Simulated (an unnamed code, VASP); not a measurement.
Two plane-wave programs on Ti5C

```
Ti C
1.0
     4.11278    0.00000    0.00000
    -2.05639    3.56177    0.00000
     0.00000    0.00000    6.86232
Ti C
5 1
Direct
  0.00000 0.00000 0.23015
  0.00000 0.00000 0.76985
  0.50000 0.00000 0.00000
  0.00000 0.50000 0.00000
  0.50000 0.50000 0.00000
  0.00000 0.00000 0.00000
```

Alike in both runs: task relaxation of cell and atoms; functional PBE; k mesh 6 × 6 × 4; occupations gaussian, width 0.1 eV; no spin polarisation.

|  | VASP | unnamed code |
| --- | --- | --- |
| version | VASP 6.6.1 | unnamed code |
| potentials or method | VASP PAW PBE potentials, release 64 (Ti_sv, C), cutoff 600 eV | scalar-relativistic, plane waves, PAW |
| valence electrons in the cell | 64 | 64 |

The unnamed code gave:

| Item | Value |
| --- | --- |
| gap on the k mesh at the Fermi level, each at its own relaxed structure (eV) | none |
| relaxed volume (Å³/atom) | 24.51 |
| relaxed cell length with the largest relative difference (Å) | 7.347 |

Question: Which values does VASP return?

Answer: gap on the k mesh at the Fermi level, each at its own relaxed structure (eV): none; relaxed volume (Å³/atom): 24.29; relaxed cell length with the largest relative difference (Å): 7.297.

A gap of «none» marks a metal or a gap that the smearing closes.

Noted on VASP's run: the volume moved by over 15 %.

Run times:

|  | VASP | unnamed code |
| --- | --- | --- |
| wall time | not given | 155 s |
| run on | 1 core | 1 thread |
| processor | Intel Xeon Platinum 8559C (Emerald Rapids) | Intel Xeon at 2.5 GHz (Skylake/Cascade Lake) |
| launch command | `mpirun -np 1 vasp_std > vasp.out` | `dft run input.yaml --threads 1 --pin off --max-ram 2560MiB --backend cpu --events-out ev --progress --plain --runs-dir out` |

Each run was timed once on a host shared with other jobs, which can slow it. The unnamed code's time covers its whole relaxation, of 9 steps. The unnamed code was a development build.
